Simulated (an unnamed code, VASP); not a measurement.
# BH12C3N: VASP beside the unnamed code

```xyz
17
Lattice="4.2878 2.4755 1.8636 -4.2878 2.4755 1.8636 0.0000 -4.9511 1.8636" Properties=species:S:1:pos:R:3 pbc="T T T"
B     0.0000    0.0000    5.1830
H    -1.1785    0.6804    1.9868
H     0.0000   -1.3608    1.9868
H     1.1785    0.6804    1.9868
H    -2.0873    0.1682    3.4608
H     0.8980   -1.8918    3.4608
H     1.1893    1.7236    3.4608
H    -1.1893    1.7236    3.4608
H     2.0873    0.1682    3.4608
H    -0.8980   -1.8918    3.4608
H     0.0000   -3.7806    1.8229
H     3.2741    1.8903    1.8229
H    -3.2741    1.8903    1.8229
C    -1.1901    0.6871    3.0913
C     0.0000   -1.3742    3.0913
C     1.1901    0.6871    3.0913
N     0.0000    0.0000    3.6017
```

Alike in both runs: functional LDA; k mesh 6 × 6 × 6; occupations gaussian, width 0.02 eV; no spin polarisation.

The unnamed code relaxed the structure, and its values are those at the end. VASP's run is a single point on that final structure, the one shown.

```csv
,VASP,unnamed code
version,VASP 6.6.1,unnamed code
potentials or method,"VASP PAW LDA potentials, release 64 (B, H, C, N)","scalar-relativistic, plane waves, PAW"
plane-wave cutoff (eV),520,420
valence electrons in the cell,32,32
```

The unnamed code gave:

- gap on the k mesh at the Fermi level (eV): 6.12
- least direct gap on the mesh (eV): 6.24
- pressure (GPa): 0.0
- rms of the force components (eV/Å): 0.001

Q: Estimate VASP's values.

A: gap on the k mesh at the Fermi level (eV): 6.12; least direct gap on the mesh (eV): 6.23; pressure (GPa): 0.1; rms of the force components (eV/Å): 0.027.

LDA's correlation is that of Perdew and Zunger in VASP and of Perdew and Wang (1992) in the unnamed code.

Time and hardware:

|  | VASP | unnamed code |
| --- | --- | --- |
| wall time | not given | 25 s |
| run on | 1 core | 4 threads |
| processor | Intel Xeon 6975P-C (Granite Rapids) | Intel Xeon Platinum 8375C (Ice Lake) |
| launch command | `mpirun -np 1 vasp_std > vasp.out` | `dft run input.yaml --threads 4 --pin off --max-ram 10240MiB --backend cpu --events-out ev --progress --plain --runs-dir out` |

Each time is that of a single run on a shared host, so it is rough. The unnamed code's time covers its whole relaxation, of 10 steps. The unnamed code was a development build. These times show the scale of the cost.
